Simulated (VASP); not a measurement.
Crystal: PbO.

```
Pb O
1.0
     3.99000    0.00000    0.00000
     0.00000    3.99000    0.00000
     0.00000    0.00000    5.01000
Pb O
2 2
Cartesian
  1.9950 0.0000 3.8076
  0.0000 1.9950 1.2024
  1.9950 1.9950 0.0000
  0.0000 0.0000 0.0000
```

Base run:

| Property | Result |
| --- | --- |
| Program | VASP 6.6.1 |
| Functional | LDA |
| Potentials or basis | VASP PAW LDA potentials, release 64 (Pb_d, O) |
| Cutoff | 520 eV |
| k mesh | 7 × 7 × 6 |
| Occupations | gaussian, width 0.01 eV |
| Spin | no spin polarisation |

Its results: band gap on the k mesh 1.36 eV (least direct gap 2.27 eV); electronic dielectric tensor (diagonal) 6.93, 6.93, 6.34.

Question: The run is repeated on the same cell with these changes: functional from LDA to PBE; potentials or basis from VASP PAW LDA potentials, release 64 (Pb_d, O) to VASP PAW PBE potentials, release 64 (Pb_d, O). What comes out?

Answer: Band gap on the k mesh 1.42 eV (least direct gap 2.37 eV); electronic dielectric tensor (diagonal) 6.85, 6.85, 6.26.

Caveats: spin-orbit coupling is left out, which moves the levels of the heavy elements.

A k mesh can miss the band edges.

Time and hardware: of two timed runs behind this (inputs of 4 atoms), the shorter took 9.2 min of wall time and the longer 17 min, on one MPI rank of virtual AMD Turin. Launch command: `mpirun -np 1 vasp_std > vasp.out`. The hosts were shared, so the times are rough.
